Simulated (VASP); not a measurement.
Input of a VASP 6.6.1 run:

The input INCAR:

```
SYSTEM = CuSi16
ALGO = Normal
EDIFF = 1E-6
ENCUT = 520
GGA = PE
ISIF = 2
ISMEAR = 0
LASPH = .True.
LCHARG = .False.
LREAL = Auto
LWAVE = .False.
NBANDS = 52
NELECT = 74.0
NELM = 60
PREC = Accurate
SIGMA = 0.02
```

KPOINTS

```
k-points
0
Gamma
  2 2 2
  0 0 0
```

Contents of POSCAR:

```
CuSi16
1.0
    0.0000000000      5.4300000000      5.4300000000
    5.4300000000      0.0000000000      5.4300000000
    5.4300000000      5.4300000000      0.0000000000
Si Cu
16 1
Direct
   -0.0110559853      0.0352180479     -0.0106988950
    0.1311991713      0.1196899632      0.1309995396
    0.0019042357     -0.0147760589      0.5066585635
    0.1293334254      0.1189256906      0.6211280847
    0.0006587477      0.5074394107      0.0004953959
    0.1121132597      0.6637053407      0.1121186004
   -0.0004250460      0.5075699816      0.4921755064
    0.1326449355      0.6107830571      0.6281116022
    0.5067860037     -0.0149117864      0.0017265193
    0.6207430018      0.1190234807      0.1293767035
    0.5054073665     -0.0142893186      0.5054653775
    0.6290220994      0.1116587477      0.6288556169
    0.4920763352      0.5075523941     -0.0004479742
    0.6282709024      0.6106532228      0.1325046041
    0.5045798343      0.4850498158      0.5044463168
    0.6273806630      0.6112303867      0.6273320442
    0.2371906077      0.2925163904      1.2378156538
```

Potentials or basis: VASP PAW PBE potentials, release 64 (Si, Cu).

Command:

```console
$ cat potpaw_PBE.64/Si/POTCAR potpaw_PBE.64/Cu/POTCAR > POTCAR
$ mpirun -np 1 vasp_std > vasp.out
```

Estimate the largest force.

0.017 eV/Å.

Forces in eV/Å, atoms in the order of the input:
```
Si  -0.008  0.006 -0.008
Si   0.000 -0.008 -0.003
Si   0.000  0.001  0.006
Si   0.008 -0.001  0.009
Si  -0.006 -0.002 -0.007
Si   0.008 -0.005  0.007
Si  -0.004  0.007 -0.003
Si   0.007 -0.001  0.000
Si   0.006  0.001  0.001
Si   0.009  0.002  0.008
Si  -0.003 -0.001 -0.003
Si  -0.002 -0.003 -0.001
Si  -0.003  0.008 -0.004
Si   0.000 -0.002  0.007
Si   0.001 -0.005  0.002
Si   0.001 -0.001  0.000
Cu  -0.013  0.004 -0.011
```

Caveat: the k points lie up to 0.50 Å⁻¹ apart; the cell carries a net charge on a neutralising background, which shifts energy and pressure.

Run time: the PBE single point behind this (17 atoms in its input) took 6.2 min (wall time) on one MPI rank of Intel Xeon Platinum 8259CL (Skylake/Cascade Lake). The host was shared, so the time is rough.
